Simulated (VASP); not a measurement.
# C (P-1) in VASP: single point with LDA

Aim: the single point of C with LDA.

Program: VASP 6.6.1. These are calculated values, not measurements. Logs are shortened: lines on timing, memory, paths and dates and some standing lists are left out, and cuts for length are marked.

### Step 1. The cell of the first run

The typed cell holds 8 atoms: a = 2.444 Å, b = 2.444 Å, c = 13.504 Å, α = 85.39°, β = 85.97°, γ = 60.03°.

### Step 2. Single point, LDA (the part above a cut slid along it)

Input file INCAR:

```
SYSTEM = C
PREC = Accurate
ENCUT = 520
EDIFF = 1E-6
ISMEAR = 0
SIGMA = 0.03
LREAL = .False.
LASPH = .True.
NELM = 60
ALGO = Normal
ISIF = 2
LWAVE = .False.
LCHARG = .False.
NBANDS = 26
```

Input file KPOINTS:

```
Automatic mesh
0
Gamma
  15 15 3
  0 0 0
```

Input file POSCAR:

```
C
1.0
   -1.2226660053     -2.1164534110      0.0000000000
    1.2226660053     -2.1164534110      0.0000000000
    0.1358517784     -1.1758074506     13.4515291704
C
8
Direct
    0.3055186559      0.2916297670      0.1250000000
    0.7499631004      0.7082964337      0.3750000000
    0.1944075448      0.1249631004      0.6250000000
    0.6388519893      0.5416297670      0.8750000000
    0.6389257885      0.6250368996      0.1250000000
    0.0833702330      0.0417035663      0.3750000000
    0.5278146774      0.4583702330      0.6250000000
   -0.0277408781     -0.1249631004      0.8750000000
```

Potentials or basis: VASP PAW LDA potentials, release 64 (C).

Command:

```console
> cat potpaw_LDA.64/C/POTCAR > POTCAR
> mpirun -np 1 vasp_std > vasp.out
```

OUTCAR:

```text
SYSTEM = C
   PREC = Accurate
   ENCUT = 520
   EDIFF = 1E-6
   ISMEAR = 0
   LREAL = .False.
   LASPH = .True.
   NELM = 60
   ISIF = 2

 ion  position               nearest neighbor table
   1  0.306  0.292  0.125-   5 1.41   5 1.41   5 1.41
   2  0.750  0.708  0.375-   6 1.41   6 1.41   6 1.41
   3  0.194  0.125  0.625-   7 1.41   7 1.41   7 1.41
   4  0.639  0.542  0.875-   8 1.41   8 1.41   8 1.41
   5  0.639  0.625  0.125-   1 1.41   1 1.41   1 1.41
   6  0.083  0.042  0.375-   2 1.41   2 1.41   2 1.41
   7  0.528  0.458  0.625-   3 1.41   3 1.41   3 1.41
   8  0.972  0.875  0.875-   4 1.41   4 1.41   4 1.41

  LATTYP: Found a triclinic cell.
 ALAT       =     2.4442355045
 B/A-ratio  =     1.0000000000
 C/A-ratio  =     5.5346977342
 COS(alpha) =     0.0200213231
 COS(beta)  =     0.1003948717
 COS(gamma) =     0.4995512904

  Lattice vectors:

 A1 = (   1.2226660053,  -2.1164534110,   0.0000000000)
 A2 = (  -1.2226660053,  -2.1164534110,   0.0000000000)
 A3 = (   1.0868142269,  -0.9406459604, -13.4515291704)

Analysis of symmetry for initial positions (statically):
=====================================================================
 Subroutine PRICEL returns:
 Original cell was already a primitive cell.

 Routine SETGRP: Setting up the symmetry group for a
 triclinic supercell.

 Subroutine GETGRP returns: Found  2 space group operations
 (whereof  1 operations were pure point group operations)
 out of a pool of  2 trial point group operations.

The static configuration has the point symmetry C_1 .
 The point group associated with its full space group is S_2 .

Analysis of symmetry for dynamics (positions and initial velocities):
=====================================================================
 Subroutine PRICEL returns:
 Original cell was already a primitive cell.

 Routine SETGRP: Setting up the symmetry group for a
 triclinic supercell.

 Subroutine GETGRP returns: Found  2 space group operations
 (whereof  1 operations were pure point group operations)
 out of a pool of  2 trial point group operations.

The dynamic configuration has the point symmetry C_1 .
 The point group associated with its full space group is S_2 .

 Subroutine INISYM returns: Found  2 space group operations
 (whereof  1 operations are pure point group operations),
 and found     1 'primitive' translations

[... 111 lines left out ...]
   NFREE  =      0    steps in history (QN), initial steepest desc. (CG)
   ISIF   =      2    stress and relaxation
   ISYM   =      2    0-nonsym 1-usesym 2-fastsym
   POTIM  = 0.5000    time-step for ionic-motion
   TEBEG  =    0.0;   TEEND  =   0.0 temperature during run
   PSTRESS=    0.0 pullay stress
   NELECT =      32.0000    total number of electrons
   NUPDOWN=      -1.0000    fix difference up-down
   EMIN   =  10.00;   EMAX   =-10.00  energy-range for DOS
   EFERMI =   0.00;   METHOD = LEGACY
   ISMEAR =     0;   SIGMA  =   0.03  broadening in eV -4-tet -1-fermi 0-gaus
   EFERMI_NEDOS =   21; number of points for ismear=-14 and -15
   IALGO  =     38    algorithm
   IMIX   =      4    mixing-type and parameters
     AMIX     =   0.40;   BMIX     =  1.00
     AMIX_MAG =   1.60;   BMIX_MAG =  1.00
  volume/ion in A,a.u.               =       8.70        58.73
  Fermi-wavevector in a.u.,A,eV,Ry     =   1.263433  2.387541 21.718463  1.596262
  Thomas-Fermi vector in A             =   2.396790
   LORBIT       =      0    0 simple, 1 ext, 2 COOP (PROOUT), +10 PAW based schemes
   GGA     = CA    functional components
   LHFCALC =     F    Hartree Fock is set to
   AEXX    =    0.0000 exact exchange contribution
   IVDW    =     0    specifies the selected vdW correction
   LEPSILON=     F    determine dielectric tensor
   LRPA    =     F    only Hartree local field effects (RPA)
 non-spin polarized calculation
 Gauss-broadening in eV      SIGMA  =   0.03
  energy-cutoff  :      520.00
  volume of cell :       69.62
 maximum number of plane-waves:      1906
   NGX =  9   NGY =  9   NGZ = 51

 number of electron      32.0000001 magnetization

 Free energy of the ion-electron system (eV)
  ---------------------------------------------------
  ext. energy  EPLUGINS =         0.00000000
  ---------------------------------------------------
  free energy    TOTEN  =       -80.87895096 eV

  energy without entropy =      -80.87894935  energy(sigma->0) =      -80.87895015

 E-fermi :   4.6727     XC(G=0): -10.7877

 val. band max:        4.6116957624   @ k =  -0.3333   0.3333  -0.0000
 cond. band min:       4.7336404426   @ k =  -0.3333   0.3333  -0.0000
 fundamental gap:      0.1219446802
 Fermi energy:         4.6726733122

 k-point     1 :       0.0000    0.0000    0.0000
  band No.  band energies     occupation
      1     -14.9443      2.00000
      2     -14.7936      2.00000
      3     -14.7935      2.00000
      4     -14.6320      2.00000
      5      -4.0583      2.00000
      6      -3.1503      2.00000
[... 685 lines left out ...]
     25      14.8605      0.00000
     26      14.8957      0.00000

 [... further k-points ...]

------------------------ aborting loop because EDIFF is reached ----------------------------------------

  FORCE on cell =-STRESS in cart. coord.  units (eV):
  Direction    XX          YY          ZZ          XY          YZ          ZX
  --------------------------------------------------------------------------------------
  -------------------------------------------------------------------------------------
  Total        0.5786856      0.6573698     -0.0673769      0.0067781      0.0497024      0.0015446
  in kB       13.3178783     15.1287171     -1.5506125      0.1559924      1.1438525      0.0355478
  external PRESSURE =       8.9653277 kB  Pullay stress =       0.0000000 kB

 VOLUME and BASIS-vectors are now :
 -----------------------------------------------------------------------------
  energy-cutoff  :      520.00
  volume of cell :       69.62
      direct lattice vectors                 reciprocal lattice vectors
    -1.222666005 -2.116453411  0.000000000    -0.408942424 -0.236244274 -0.016520220
     1.222666005 -2.116453411  0.000000000     0.408942424 -0.236244274 -0.024780330
     0.135851778 -1.175807451 13.451529170     0.000000000  0.000000000  0.074340990

 POSITION                                       TOTAL-FORCE (eV/Angst)
 -----------------------------------------------------------------------------------
     -0.00000     -1.41081      1.68144         0.001060      0.003267      0.010476
     -0.00000     -3.52727      5.04432         0.000098     -0.002813      0.001745
      0.00000     -1.41081      8.40721         0.000063     -0.002427      0.002853
     -0.00000     -3.52727     11.77009         0.000018     -0.017020      0.005891
     -0.00000     -2.82209      1.68144        -0.000018      0.017020     -0.005891
     -0.00000     -0.70564      5.04432        -0.000063      0.002427     -0.002853
      0.00000     -2.82209      8.40721        -0.000098      0.002813     -0.001745
     -0.00000     -4.93855     11.77009        -0.001060     -0.003267     -0.010476
 -----------------------------------------------------------------------------------
    total drift:                               -0.000000      0.000000      0.000000

  FREE ENERGIE OF THE ION-ELECTRON SYSTEM (eV)
  ---------------------------------------------------
  free  energy   TOTEN  =       -80.8789509618 eV

  energy  without entropy=      -80.8789493477  energy(sigma->0) =      -80.87895015
```

Run time: 6.7 min. Hardware: 1 thread of Intel Xeon (Emerald Rapids), shared host; peak memory 0.45 GiB.

What came out:

* Free energy: -80.8790 eV
* Pressure: 0.9 GPa
* Largest force: 0.018 eV/Å

Forces on the atoms (eV/Å):
```
C    0.001  0.003  0.010
C    0.000 -0.003  0.002
C    0.000 -0.002  0.003
C    0.000 -0.017  0.006
C    0.000  0.017 -0.006
C    0.000  0.002 -0.003
C    0.000  0.003 -0.002
C   -0.001 -0.003 -0.010
```

Stress tensor (GPa, compression positive):
```
 1.33  0.02  0.00
 0.02  1.51  0.11
 0.00  0.11 -0.16
```

Caveat: the cell differs from its parent crystal (the part above a cut slid along it).
